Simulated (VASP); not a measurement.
Set up this calculation in VASP 6.6.1, as the native input.

- Task: single point
- Functional: revPBE
- Potentials or basis: VASP PAW PBE potentials, release 64 (In_d, Se)
- Cutoff: 520 eV
- k mesh: 8 × 8 × 2
- Occupations: fermi-dirac, width 0.05 eV
- Spin: no spin polarisation
- Dipole correction: no
- Further INCAR settings: ALGO = Normal; EDIFF = 1e-06; NBANDS = 48

The structure of InSe lies in POSCAR:

```
InSe
1.0
    4.1328926066      0.0000000000      0.0000000000
   -2.0664463033      3.5791899885      0.0000000000
    0.0000000000      0.0000000000     22.2721721869
In Se
4 4
Direct
    0.3333333333      0.6666666667      0.0640243717
    0.3333333333      0.6666666667      0.9359756283
    0.0000000000      0.0000000000      0.4359755187
    0.0000000000      0.0000000000      0.5640244813
    0.3333333333      0.6666666667      0.3790849471
    0.3333333333      0.6666666667      0.6209150529
    0.6666666667      0.3333333333      0.1209114208
    0.6666666667      0.3333333333      0.8790885792
```

These files were run (other wordings do the same):

INCAR

```
PREC     = Accurate       # precision mode
ENCUT    = 520            # plane-wave cutoff, eV
EDIFF    = 1E-6           # SCF threshold, eV
ISMEAR   = -1             # smearing method
SIGMA    = 0.05           # smearing width, eV
LREAL    = F              # projectors in reciprocal space
LASPH    = T              # aspherical terms in the spheres
NELM     = 100            # most SCF steps
ALGO     = Normal         # electronic algorithm
ISIF     = 2              # what is computed and relaxed
LWAVE    = F              # write WAVECAR
LCHARG   = T              # write CHGCAR
GGA      = RE             # functional
LELF     = T              # ELF
LVHAR    = T            
NBANDS   = 48             # bands
```

KPOINTS

```
regular mesh
0
Gamma
  8 8 2
```

Potentials or basis: VASP PAW PBE potentials, release 64 (In_d, Se).

The run is started by

```sh
$ cat potpaw_PBE.64/In_d/POTCAR potpaw_PBE.64/Se/POTCAR > POTCAR
$ mpirun -np 1 vasp_std > vasp.out
```

It gave:

```
Pressure               : 0.0 GPa
Largest force          : 0.016 eV/Å
Band gap on the k mesh : 1.19 eV (least direct gap 1.23 eV)
```

Caveat: the PAW data sets were made with another functional, which shifts forces and pressure a little; spin-orbit coupling is left out, which moves the levels of the heavy elements.

It took 3.1 min on 1 thread of Intel(R) Xeon(R) 6975P-C (Granite Rapids) (shared host), peak memory 0.57 GiB.
